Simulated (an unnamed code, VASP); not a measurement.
# Two plane-wave programs on N

```xyz
2
Lattice="3.6290 0.0000 0.0000 -1.8145 3.1428 0.0000 0.0000 0.0000 5.8900" Properties=species:S:1:pos:R:3 pbc="T T T"
N     0.0000    2.0952    1.2725
N     1.8145    1.0476    4.4175
```

Alike in both runs: task single point; functional r2SCAN; k mesh 6 × 6 × 4; occupations gaussian, width 0.05 eV; collinear spin.

```csv
,VASP,unnamed code
version,VASP 6.6.1,unnamed code
potentials or method,"VASP PAW PBE potentials, release 64 (N)","scalar-relativistic, plane waves, PAW"
plane-wave cutoff (eV),520,500
valence electrons in the cell,10,10
```

|  | VASP | unnamed code | unnamed code less VASP |
| --- | --- | --- | --- |
| gap on the k mesh at the Fermi level (eV) | 3.92 | 3.92 | -0.003 |
| least direct gap on the mesh (eV) | 3.92 | 3.92 | -0.003 |
| pressure (GPa) | 0.2 | 0.4 | +0.15 |
| rms of the force components (eV/Å) | 0.027 | 0.027 | -0.0005 |
| net moment per atom (μB) | 3.00 | 3.00 | 0.000 |
| size of the moment on the site where the two differ most (μB) | 1.99 | 2.88 | +0.891 |

VASP's potentials were made for PBE, not for r2SCAN. Site moments also hang on the region over which each program counts them. Atom by atom the forces differ by 0.000 eV/Å (rms over components). The unnamed code's warnings: stability check not made.

Time and hardware:

- unnamed code: 14 s of wall time on 1 thread of an Arm Neoverse V1, started by `dft run input.yaml --threads 1 --pin off --max-ram 2560MiB --backend cpu --events-out ev --progress --plain --runs-dir out`.

Each time is that of a single run on a host shared with other jobs, which can slow it. A run may also have computed things that aren't shown. The unnamed code was a development build. These times show the scale of the cost.
